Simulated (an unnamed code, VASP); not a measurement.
Two plane-wave programs on C

```
C
1.0
     2.46498    0.00000    0.00000
    -1.23249    2.13474    0.00000
     0.00000    0.00000    6.74034
C
4
Direct
  0.00000 0.00000 0.25000
  0.00000 0.00000 0.75000
  0.33333 0.66667 0.25000
  0.66667 0.33333 0.75000
```

Alike in both runs: functional PBE; dispersion D3(BJ); k mesh 21 × 21 × 6; occupations fermi-dirac, width 0.15 eV; no spin polarisation.

The unnamed code relaxed the structure, and its values are those at the end. VASP's run is a single point on that final structure, the one shown.

|  | VASP | unnamed code |
| --- | --- | --- |
| version | VASP 6.6.1 | unnamed code |
| potentials or method | VASP PAW PBE potentials, release 64 (C) | scalar-relativistic, plane waves, PAW |
| plane-wave cutoff (eV) | 520 | 420 |
| valence electrons in the cell | 16 | 16 |

VASP gave:

| Property | Result |
| --- | --- |
| gap on the k mesh at the Fermi level (eV) | none |
| pressure (GPa) | 0.4 |

**Question.** What did the unnamed code give for the same quantities?

**Answer.** gap on the k mesh at the Fermi level (eV): none; pressure (GPa): 0.0.

A gap of «none» marks a metal or a gap that the smearing closes.

Time and hardware:

- unnamed code: 12 s of wall time on 1 thread of an Arm Neoverse V2, started by `dft run input.yaml --threads 1 --pin off --max-ram 2560MiB --backend cpu --events-out ev --progress --plain --runs-dir out`.

Each time is that of a single run on a host shared with other jobs, which can slow it. The unnamed code's time covers its whole relaxation, of 3 steps. The unnamed code was a development build.
